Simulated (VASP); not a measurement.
ZnS:

```
Zn S
1.0
     0.00000    2.68387    2.68387
     2.68387    0.00000    2.68387
     2.68387    2.68387    0.00000
Zn S
1 1
Direct
  0.75000 0.75000 0.75000
  0.00000 0.00000 0.00000
```

Base run:

| Quantity | Value |
| --- | --- |
| Program | VASP 6.6.1 |
| Functional | B3LYP |
| Potentials or basis | VASP PAW PBE potentials, release 64 (Zn, S) |
| Cutoff | 520 eV |
| k mesh | 5 × 5 × 5 |
| Occupations | fermi-dirac, width 0.05 eV |
| Spin | no spin polarisation |

Its results: band gap on the k mesh 3.76 eV; pressure 5.4 GPa.

**Question.** The run is repeated on the same cell with these changes: functional from B3LYP to r2SCANh; share of exact exchange from 0.2 to 0.1. What comes out?

**Answer.** Band gap on the k mesh 3.45 eV; pressure 1.1 GPa.

Caveats: the PAW data sets were made with another functional, which shifts forces and pressure a little; the cell stands under pressure (at least some runs).

Cost: of two timed runs behind this (inputs of 2 atoms), the shorter took 6.9 min of wall time and the longer 27 min, on one MPI rank of Intel Xeon Platinum 8375C (Ice Lake) or Intel Xeon Platinum 8488C (Sapphire Rapids). The hosts were shared with other jobs.
